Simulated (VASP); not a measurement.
Crystal: Be3ZnSe.

```
Be Zn Se
1.0
     3.54747    0.00000    0.00000
    -1.77374    3.07220    0.00000
     0.00000    0.00000    5.66059
Be Zn Se
3 1 1
Cartesian
  1.4722 0.0000 3.5347
  -0.7361 1.2749 3.5347
  1.0377 1.7973 3.5347
  0.0000 0.0000 0.5422
  0.0000 0.0000 3.0600
```

The cell was generated, and may not be a known phase.

| Quantity | Value |
| --- | --- |
| Program | VASP 6.6.1 |
| Task | relaxation of cell and atoms |
| Functional | PBE |
| Potentials or basis | VASP PAW PBE potentials, release 64 (Be, Zn, Se) |
| Cutoff | 600 eV |
| k mesh | 5 × 5 × 3 |
| Occupations | gaussian, width 0.2 eV |
| Spin | no spin polarisation |

At the start: pressure 97.5 GPa; volume 12.34 Å³/atom.

Problem. Where does the relaxation end?

Solution. Over 32 steps the energy falls by 3123.3 meV/atom and the volume is 16.34 Å³/atom (+32.4 %); space group P31m (No. 157, to 0.1 Å) before and after.

Step by step:
| step | energy change (eV) | largest force (eV/Å) | pressure (GPa) | volume (Å³) |
| --- | --- | --- | --- | --- |
| 1 | 0.0000 | 19.0373 | 97.50 | 61.69 |
| 2 | -9.2037 | 11.0173 | -3.14 | 152.71 |
| 3 | -13.9369 | 3.6417 | 2.40 | 95.66 |
| 4 | -13.9378 | 3.5941 | 2.83 | 94.89 |
| 5 | -14.5121 | 1.2497 | -0.65 | 99.89 |
| 6 | -14.5971 | 0.9025 | -1.30 | 101.82 |
| 7 | -14.6831 | 0.5416 | -2.12 | 105.68 |
| 8 | -14.7306 | 0.3383 | -2.84 | 113.42 |
| 9 | -14.8528 | 0.5714 | -0.39 | 105.58 |
| 10 | -14.8596 | 0.6992 | 0.44 | 103.43 |
| 11 | -14.9186 | 0.2871 | 0.12 | 101.81 |
| 12 | -14.9541 | 0.4258 | -0.30 | 99.10 |
| 13 | -14.9934 | 0.3819 | -0.34 | 97.93 |
| 14 | -15.0819 | 0.3484 | -0.15 | 94.40 |
| 15 | -14.8310 | 2.6132 | 2.67 | 87.27 |
| 16 | -15.0995 | 0.3841 | 0.07 | 93.66 |
| 17 | -15.1022 | 0.7680 | 0.41 | 91.94 |
| 18 | -15.1052 | 0.5612 | 0.23 | 92.79 |
| 19 | -15.1415 | 0.5891 | -0.17 | 92.89 |
| 20 | -15.2035 | 0.8027 | -1.12 | 93.05 |
| 21 | -15.2339 | 0.8072 | -1.29 | 92.50 |
| 22 | -15.3247 | 0.8147 | -1.69 | 90.85 |
| 23 | -15.4452 | 0.4552 | -1.61 | 87.54 |
| 24 | -15.5060 | 0.5234 | -0.64 | 84.64 |
| 25 | -15.5193 | 0.7725 | 0.23 | 82.67 |
| 26 | -15.5688 | 0.2737 | 0.40 | 81.70 |
| 27 | -15.5754 | 0.2597 | 0.56 | 81.16 |
| 28 | -15.5914 | 0.2365 | 0.16 | 81.71 |
| 29 | -15.5998 | 0.4189 | -0.35 | 82.53 |
| 30 | -15.6103 | 0.2262 | -0.57 | 82.55 |
| 31 | -15.6114 | 0.1412 | -0.65 | 82.55 |
| 32 | -15.6164 | 0.0417 | -0.17 | 81.68 |

Final structure:
```yaml
crystal:
  lattice:
    - [3.97055, 0.00000, 0.00000]
    - [-1.98528, 3.43860, 0.00000]
    - [0.00000, 0.00000, 5.98257]
  atoms:
    - { symbol: Be, position: [0.64701, 0.00000, 0.69818] }
    - { symbol: Be, position: [0.00000, 0.64701, 0.69818] }
    - { symbol: Be, position: [0.35299, 0.35299, 0.69818] }
    - { symbol: Zn, position: [0.00000, 0.00000, 0.00818] }
    - { symbol: Se, position: [0.00000, 0.00000, 0.40697] }
```

Caveat: the k points lie up to 0.37 Å⁻¹ apart in the final cell; the volume moved by over 15 % at a fixed basis, so the end points are rough; the relaxation stopped at a loose force limit of 0.08 eV/Å, so its end isn't a converged minimum.

Timing: the PBE cell relaxation behind this (5 atoms in its input) took 9.3 min on one MPI rank of Intel Xeon 8481C. Launch command: `mpirun -np 1 vasp_std > vasp.out`. The host was shared with other jobs.
